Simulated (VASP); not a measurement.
# GaN (Cm) in VASP: a series of runs

GaN is run at these levels: PBE; tasks: single point.

Program: VASP 6.6.1. These are calculated values, not measurements. Logs are shortened: lines on timing, memory, paths and dates and some standing lists are left out, and cuts for length are marked.

## (1) The cell of the first run

It takes space group Cm (No. 8, monoclinic). Conventional cell: a = 5.520 Å, b = 3.187 Å, c = 15.619 Å, α = 90.00°, β = 91.69°, γ = 90.00°. Ga (site symmetry m) has 4 N at 1.95 to 2.01 Å within 2.6 Å. Within 2.6 Å of Ga (site symmetry m) lie 4 N at 1.95 Å. Ga (site symmetry m) has 4 N at 1.95 Å within 2.6 Å. Within 2.6 Å of Ga (site symmetry m) lie 4 N at 1.95 Å. Within 2.6 Å of Ga (site symmetry m) lie 4 N at 1.95 Å. Ga (site symmetry m) has 4 N at 1.95 Å within 2.6 Å. Within 2.6 Å of N (site symmetry m) lie 4 Ga at 1.95 Å. N (site symmetry m) has 4 Ga at 1.95 Å within 2.6 Å.

## (2) Single point, PBE

File INCAR:

```
SYSTEM = GaN
ALGO = Normal
EDIFF = 1E-6
ENCUT = 520
GGA = PE
ISIF = 2
ISMEAR = 0
LASPH = .True.
LCHARG = .True.
LELF = .True.
LREAL = .False.
LVHAR = .True.
LWAVE = .False.
NBANDS = 66
NELM = 100
PREC = Accurate
SIGMA = 0.05
```

File KPOINTS:

```
k-points
0
Gamma
  10 10 2
  0 0 0
```

File POSCAR:

```
GaN
1.0
    2.2535006075     -2.2535006075      0.0000000000
    2.2535006075      0.0000000000     -2.2535006075
    9.3894356312      8.8262858294      8.8262858294
Ga N
6 6
Direct
    0.6614631933      0.6614631933      0.0624666667
   -0.0746201400     -0.0746201400      0.8958000000
    0.3142465267      0.3142465267      0.2291333333
    0.6198131933      0.6198131933      0.5624666667
   -0.0329701400     -0.0329701400      0.3958000000
    0.2725965267      0.2725965267      0.7291333333
    0.6302256933      0.6302256933      0.4374666667
    0.9774423600      0.9774423600      0.2708000000
    0.2830090267      0.2830090267      0.6041333333
    0.5885756933      0.5885756933      0.9374666667
   -0.0642076400     -0.0642076400      0.7708000000
    0.3246590267      0.3246590267      0.1041333333
```

Potentials or basis: VASP PAW PBE potentials, release 64 (Ga_d, N).

Command:

```sh
> cat potpaw_PBE.64/Ga_d/POTCAR potpaw_PBE.64/N/POTCAR > POTCAR
> mpirun -np 1 vasp_std > vasp.out
```

OUTCAR:

```text
SYSTEM = GaN
   EDIFF = 1E-6
   ENCUT = 520
   GGA = PE
   ISIF = 2
   ISMEAR = 0
   LASPH = .True.
   LREAL = .False.
   NELM = 100
   PREC = Accurate

 ion  position               nearest neighbor table
   1  0.661  0.661  0.062-  12 1.95  12 1.95  12 1.95  10 2.01
   2  0.925  0.925  0.896-  11 1.95  10 1.95  10 1.95  10 1.95
   3  0.314  0.314  0.229-  12 1.95   8 1.95   8 1.95   8 1.95
   4  0.620  0.620  0.562-   9 1.95   9 1.95   9 1.95   7 1.95
   5  0.967  0.967  0.396-   8 1.95   7 1.95   7 1.95   7 1.95
   6  0.273  0.273  0.729-   9 1.95  11 1.95  11 1.95  11 1.95
   7  0.630  0.630  0.437-   4 1.95   5 1.95   5 1.95   5 1.95
   8  0.977  0.977  0.271-   5 1.95   3 1.95   3 1.95   3 1.95
   9  0.283  0.283  0.604-   4 1.95   4 1.95   4 1.95   6 1.95
  10  0.589  0.589  0.937-   2 1.95   2 1.95   2 1.95   1 2.01
  11  0.936  0.936  0.771-   2 1.95   6 1.95   6 1.95   6 1.95
  12  0.325  0.325  0.104-   1 1.95   1 1.95   1 1.95   3 1.95

  LATTYP: Found a base centered monoclinic cell.
 ALAT       =     5.5199266234
 B/A-ratio  =     0.5773502692
 C/A-ratio  =     2.8296534929
 COS(beta)  =    -0.0294382334

  Lattice vectors:

 A1 = (  -2.2535006075,   2.2535006075,   0.0000000000)
 A2 = (  -2.2535006075,   0.0000000000,   2.2535006075)
 A3 = (   9.3894356312,   8.8262858294,   8.8262858294)

Analysis of symmetry for initial positions (statically):
=====================================================================
 Subroutine PRICEL returns:
 Original cell was already a primitive cell.

 Routine SETGRP: Setting up the symmetry group for a
 base centered monoclinic supercell.

 Subroutine GETGRP returns: Found  2 space group operations
 (whereof  2 operations were pure point group operations)
 out of a pool of  4 trial point group operations.

The static configuration has the point symmetry C_1h.

Analysis of symmetry for dynamics (positions and initial velocities):
=====================================================================
 Subroutine PRICEL returns:
 Original cell was already a primitive cell.

 Routine SETGRP: Setting up the symmetry group for a
 base centered monoclinic supercell.

 Subroutine GETGRP returns: Found  2 space group operations
 (whereof  2 operations were pure point group operations)
[... 130 lines left out ...]
   POTIM  = 0.5000    time-step for ionic-motion
   TEBEG  =    0.0;   TEEND  =   0.0 temperature during run
   PSTRESS=    0.0 pullay stress
   NELECT =     108.0000    total number of electrons
   NUPDOWN=      -1.0000    fix difference up-down
   EMIN   =  10.00;   EMAX   =-10.00  energy-range for DOS
   EFERMI =   0.00;   METHOD = LEGACY
   ISMEAR =     0;   SIGMA  =   0.05  broadening in eV -4-tet -1-fermi 0-gaus
   EFERMI_NEDOS =   21; number of points for ismear=-14 and -15
   IALGO  =     38    algorithm
   IMIX   =      4    mixing-type and parameters
     AMIX     =   0.40;   BMIX     =  1.00
     AMIX_MAG =   1.60;   BMIX_MAG =  1.00
  volume/ion in A,a.u.               =      11.44        77.23
  Fermi-wavevector in a.u.,A,eV,Ry     =   1.511117  2.855596 31.068543  2.283473
  Thomas-Fermi vector in A             =   2.621216
   LORBIT       =      0    0 simple, 1 ext, 2 COOP (PROOUT), +10 PAW based schemes
   GGA     = PE    functional components
   LHFCALC =     F    Hartree Fock is set to
   AEXX    =    0.0000 exact exchange contribution
   IVDW    =     0    specifies the selected vdW correction
   LEPSILON=     F    determine dielectric tensor
   LRPA    =     F    only Hartree local field effects (RPA)
 non-spin polarized calculation
 Gauss-broadening in eV      SIGMA  =   0.05
  energy-cutoff  :      520.00
  volume of cell :      137.33
 maximum number of plane-waves:      3728
   NGX = 11   NGY = 11   NGZ = 59

 number of electron     107.9999965 magnetization

 Free energy of the ion-electron system (eV)
  ---------------------------------------------------
  ext. energy  EPLUGINS =         0.00000000
  ---------------------------------------------------
  free energy    TOTEN  =       -72.65752096 eV

  energy without entropy =      -72.65752096  energy(sigma->0) =      -72.65752096

 E-fermi :   5.6418     XC(G=0): -11.6720

 val. band max:        5.4087122957   @ k =   0.0000   0.0000   0.0000
 cond. band min:       6.9651582870   @ k =   0.0000   0.0000   0.0000
 fundamental gap:      1.5564459913
 Fermi energy:         5.6418026411

 k-point     1 :       0.0000    0.0000    0.0000
  band No.  band energies     occupation
      1     -10.6533      2.00000
      2     -10.3813      2.00000
      3     -10.3392      2.00000
      4      -9.9090      2.00000
      5      -9.8631      2.00000
      6      -9.7137      2.00000
[... 1645 lines left out ...]
     65      13.5111      0.00000
     66      13.7313      0.00000

 [... further k-points ...]

------------------------ aborting loop because EDIFF is reached ----------------------------------------

  FORCE on cell =-STRESS in cart. coord.  units (eV):
  Direction    XX          YY          ZZ          XY          YZ          ZX
  --------------------------------------------------------------------------------------
  -------------------------------------------------------------------------------------
  Total        2.1722719      5.1464138      5.1464138     -0.6190385      1.4853292     -0.6190395
  in kB       25.3437269     60.0428089     60.0428089     -7.2222735     17.3292205     -7.2222853
  external PRESSURE =      48.4764482 kB  Pullay stress =       0.0000000 kB

 VOLUME and BASIS-vectors are now :
 -----------------------------------------------------------------------------
  energy-cutoff  :      520.00
  volume of cell :      137.33
      direct lattice vectors                 reciprocal lattice vectors
     2.253500607 -2.253500607  0.000000000     0.144837621 -0.298916420  0.144837621
     2.253500607  0.000000000 -2.253500607     0.144837621  0.144837621 -0.298916420
     9.389435631  8.826285829  8.826285829     0.036979503  0.036979503  0.036979503

 POSITION                                       TOTAL-FORCE (eV/Angst)
 -----------------------------------------------------------------------------------
      3.56774     -0.93926     -0.93926        -0.658528      0.091121      0.091121
     12.58174      5.82124      5.82124         0.046323     -0.112418     -0.112418
      3.56774      1.31424      1.31424        -0.007752      0.044877      0.044877
      8.07474      3.56774      3.56774         0.015232      0.016849      0.016849
      8.07474      1.31424      1.31424         0.013661      0.018488      0.018488
      8.07474      5.82124      5.82124         0.008269      0.022898      0.022898
      6.94799      2.44099      2.44099        -0.017394     -0.015809     -0.015809
      6.94799      0.18749      0.18749        -0.031039     -0.004491     -0.004491
      6.94799      4.69449      4.69449        -0.012301     -0.018837     -0.018837
     11.45499      6.94799      6.94799         0.771552     -0.125479     -0.125479
     11.45499      4.69449      4.69449         0.027165     -0.048490     -0.048490
      2.44099      0.18749      0.18749        -0.155187      0.131292      0.131292
 -----------------------------------------------------------------------------------
    total drift:                                0.000687      0.001160      0.001160

  FREE ENERGIE OF THE ION-ELECTRON SYSTEM (eV)
  ---------------------------------------------------
  free  energy   TOTEN  =       -72.6575209624 eV

  energy  without entropy=      -72.6575209624  energy(sigma->0) =      -72.65752096
```

stdout:

```text
POSCAR found type information on POSCAR GaN
 POSCAR found :  2 types and      12 ions
 scaLAPACK will be used
 LDA part: xc-table for (Slater+PW92), standard interpolation
 POSCAR, INCAR and KPOINTS ok, starting setup
 FFT: planning ... GRIDC
 FFT: planning ... GRID_SOFT
 FFT: planning ... GRID
 WAVECAR not read
 entering main loop
```

It took 8 min on 1 thread of AMD EPYC 9R45 (Zen 5), shared host; peak memory 0.47 GiB.

Results:

```yaml
Free_energy: -72.6575 eV
Pressure: 4.8 GPa
Largest_force: 0.792 eV/Å
Band_gap_on_the_k_mesh: 1.56 eV, direct
```

Forces in eV/Å, atoms in the order of the input:
```
Ga  -0.659  0.091  0.091
Ga   0.046 -0.112 -0.112
Ga  -0.008  0.045  0.045
Ga   0.015  0.017  0.017
Ga   0.014  0.018  0.018
Ga   0.008  0.023  0.023
N   -0.017 -0.016 -0.016
N   -0.031 -0.004 -0.004
N   -0.012 -0.019 -0.019
N    0.772 -0.125 -0.125
N    0.027 -0.048 -0.048
N   -0.155  0.131  0.131
```

Stress tensor (GPa, compression positive):
```
 2.53 -0.72 -0.72
-0.72  6.00  1.73
-0.72  1.73  6.00
```

## (3) Single point, PBE

File INCAR:

```
PREC     = Accurate       # precision mode
ENCUT    = 520            # plane-wave cutoff, eV
EDIFF    = 1E-6           # SCF threshold, eV
ISMEAR   = 0              # smearing method
SIGMA    = 0.05           # smearing width, eV
LREAL    = F              # projectors in reciprocal space
LASPH    = T              # aspherical terms in the spheres
NELM     = 60             # most SCF steps
ALGO     = Normal         # electronic algorithm
ISIF     = 2              # what is computed and relaxed
LWAVE    = F              # write WAVECAR
LCHARG   = F              # write CHGCAR
GGA      = PE             # functional
NBANDS   = 66             # bands
```

File KPOINTS:

```
regular mesh
0
Gamma
  10 10 2
```

File POSCAR:

```
GaN
1.0
    2.2535006075     -2.2535006075      0.0000000000
    2.2535006075      0.0000000000     -2.2535006075
   10.8920698363      8.0749687269      8.0749687269
Ga N
6 6
Direct
    0.6406368067      0.6406368067      0.0624666667
   -0.3732798600     -0.3732798600      0.8958000000
    0.2378534733      0.2378534733      0.2291333333
    0.4322868067      0.4322868067      0.5624666667
   -0.1649298600     -0.1649298600      0.3958000000
    0.0295034733      0.0295034733      0.7291333333
    0.4843743067      0.4843743067      0.4374666667
    0.8871576400      0.8871576400      0.2708000000
    0.0815909733      0.0815909733      0.6041333333
    0.2760243067      0.2760243067      0.9374666667
   -0.3211923600     -0.3211923600      0.7708000000
    0.2899409733      0.2899409733      0.1041333333
```

Potentials or basis: VASP PAW PBE potentials, release 64 (Ga_d, N).

Command:

```sh
> cat potpaw_PBE.64/Ga_d/POTCAR potpaw_PBE.64/N/POTCAR > POTCAR
> mpirun -np 1 vasp_std > vasp.out
```

It took 10 min on 1 thread of Intel Xeon Platinum 8488C (Sapphire Rapids), shared host; peak memory 0.5 GiB.

It converged, with:

| Quantity | Value |
| --- | --- |
| Free energy | -71.1644 eV |
| Pressure | 5.0 GPa |
| Largest force | 0.898 eV/Å |
| Band gap on the k mesh | 0.94 eV, direct |

Forces in eV/Å, atoms in the order of the input:
```
Ga   0.269 -0.162 -0.162
Ga  -0.770 -0.326 -0.326
Ga   0.250  0.143  0.143
Ga   0.085  0.085  0.085
Ga   0.090  0.086  0.086
Ga   0.112  0.101  0.101
N   -0.082 -0.085 -0.085
N   -0.042 -0.063 -0.063
N   -0.089 -0.086 -0.086
N   -0.434  0.243  0.243
N   -0.148 -0.133 -0.133
N    0.761  0.197  0.197
```

Stress tensor (GPa, compression positive):
```
8.87 2.69 2.69
2.69 3.02 1.92
2.69 1.92 3.02
```

Levels at points of the mesh, in eV from the valence-band top:
```
           k point  band 50  band 51  band 52  band 53  band 54  band 55  band 56  band 57  band 58  band 59
(0.00, 0.00, 0.00)    -0.46    -0.46    -0.21    -0.20     0.00     0.94     2.51     2.97     3.96     4.09
(0.50, 0.00, 0.00)    -2.15    -1.95    -1.59    -1.28    -0.57     2.20     3.33     3.93     4.53     4.89
(0.50, 0.50, 0.00)    -1.89    -1.73    -1.68    -1.23    -0.67     2.19     3.23     3.76     4.74     5.02
(0.00, 0.00, 0.50)    -0.66    -0.52    -0.45    -0.20    -0.15     1.38     2.09     3.39     3.64     4.21
(0.50, 0.00, 0.50)    -1.94    -1.72    -1.62    -1.24    -0.63     2.23     3.21     3.97     4.61     5.05
(0.50, 0.50, 0.50)    -2.18    -2.08    -1.55    -1.28    -0.55     2.12     3.22     4.06     4.38     4.85
```

A k mesh can miss the band edges. As with any semilocal functional, this PBE gap is likely too small.
